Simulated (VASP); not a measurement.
Input of a VASP 6.6.1 run:

The input INCAR:

```
SYSTEM = Be2Si
PREC     = Accurate       ! precision mode
ENCUT    = 520            ! plane-wave cutoff, eV
EDIFF    = 1E-6           ! SCF threshold, eV
ISMEAR   = 0              ! smearing method
SIGMA    = 0.02           ! smearing width, eV
LREAL    = .FALSE.        ! projectors in reciprocal space
LASPH    = .TRUE.         ! aspherical terms in the spheres
NELM     = 100            ! most SCF steps
ALGO     = Normal         ! electronic algorithm
ISIF     = 2              ! what is computed and relaxed
LWAVE    = .FALSE.        ! write WAVECAR
LCHARG   = .FALSE.        ! write CHGCAR
LDIPOL   = .TRUE.       
IDIPOL   = 3            
DIPOL    = 0.5 0.5 0.287
GGA      = PE             ! functional
IVDW     = 12             ! dispersion correction
NBANDS   = 17             ! bands
```

Contents of KPOINTS:

```
Automatic mesh
0
G
  12 12 1
  0 0 0
```

The input POSCAR:

```
Be2Si
1.0
    3.7021397739      0.0000000000      0.0000000000
   -1.8510698869      3.2061470926      0.0000000000
    0.0000000000      0.0000000000     33.1038804800
Be Si
4 2
Direct
    0.0000000000      0.0000000000      0.2538521230
    0.3333333333      0.6666666667      0.2376196545
    0.3333333333      0.6666666667      0.3405308188
    0.6666666667      0.3333333333      0.3393771170
    0.6666666667      0.3333333333      0.2262739732
    0.0000000000      0.0000000000      0.3241988327
```

Potentials or basis: VASP PAW PBE potentials, release 64 (Be, Si).

Command:

```bash
$ cat potpaw_PBE.64/Be/POTCAR potpaw_PBE.64/Si/POTCAR > POTCAR
$ mpirun -np 1 vasp_std > vasp.out
```

Task: What does it give for the band gap on the k mesh?

Result: 0.38 eV (least direct gap 0.55 eV).

Task: What does it give for the largest force?

Result: 0.211 eV/Å.

Forces on the atoms (eV/Å):
```
Be   0.000  0.000 -0.211
Be   0.000  0.000 -0.027
Be   0.000  0.000  0.082
Be   0.000  0.000  0.107
Si   0.000  0.000  0.156
Si   0.000  0.000 -0.106
```

The PBE+D3(BJ) single point behind this (6 atoms in its input) took 1.9 min of wall time on one MPI rank of Intel Xeon 6975P-C (Granite Rapids). The host was shared, so the time is rough.
